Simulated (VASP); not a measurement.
Set up this calculation in VASP 6.6.1, as the native input.

| Property | Result |
| --- | --- |
| Task | single point |
| Functional | PBE |
| Potentials or basis | VASP PAW PBE potentials, release 64 (W_sv, C) |
| Cutoff | 520 eV |
| k mesh | 4 × 4 × 4 |
| Occupations | gaussian, width 0.1 eV |
| Spin | no spin polarisation |
| Dipole correction | no |
| Further INCAR settings | ALGO = Normal; EDIFF = 1e-06; NBANDS = 46 |

The structure of WC lies in POSCAR:

```
WC
1.0
    0.0000000000      5.4308294561      4.6268187240
    2.5933505954      0.0000000000      4.6268187240
    2.5933505954      5.4308294561      0.0000000000
W C
4 4
Direct
    0.1366126746      0.3633873254      0.1366126746
    0.6366126746      0.8633873254      0.6366126746
    0.3633873254      0.1366126746      0.3633873254
    0.8633873254      0.6366126746      0.8633873254
    0.1501731641      0.0099435727      0.9900564273
    0.0099435727      0.1501731641      0.8498268359
    0.9900564273      0.8498268359      0.1501731641
    0.8498268359      0.9900564273      0.0099435727
```

The cell was generated, and may not be a known phase.

One way to write it, as run:

INCAR

```
ALGO = Normal
EDIFF = 1E-6
ENCUT = 520
GGA = PE
ISIF = 2
ISMEAR = 0
LASPH = True
LCHARG = True
LELF = True
LREAL = False
LVHAR = True
LWAVE = False
NBANDS = 46
NELM = 100
PREC = Accurate
SIGMA = 0.1
```

KPOINTS

```
k-points
0
Gamma
  4 4 4
```

Potentials or basis: VASP PAW PBE potentials, release 64 (W_sv, C).

Launch:

```console
$ cat potpaw_PBE.64/W_sv/POTCAR potpaw_PBE.64/C/POTCAR > POTCAR
$ mpirun -np 1 vasp_std > vasp.out
```

It gave:

The pressure is 0.5 GPa and the largest force is 0.065 eV/Å. The band gap on the k mesh is zero (bands 36 and 37 overlap by 0.43 eV).

Caveat: the k points lie up to 0.38 Å⁻¹ apart; spin-orbit coupling is left out, which moves the levels of the heavy elements.

It took 2.8 min on 1 thread of Intel(R) Xeon(R) Platinum 8259CL CPU @ 2.50GHz (Skylake/Cascade Lake) (shared host), peak memory 0.34 GiB.
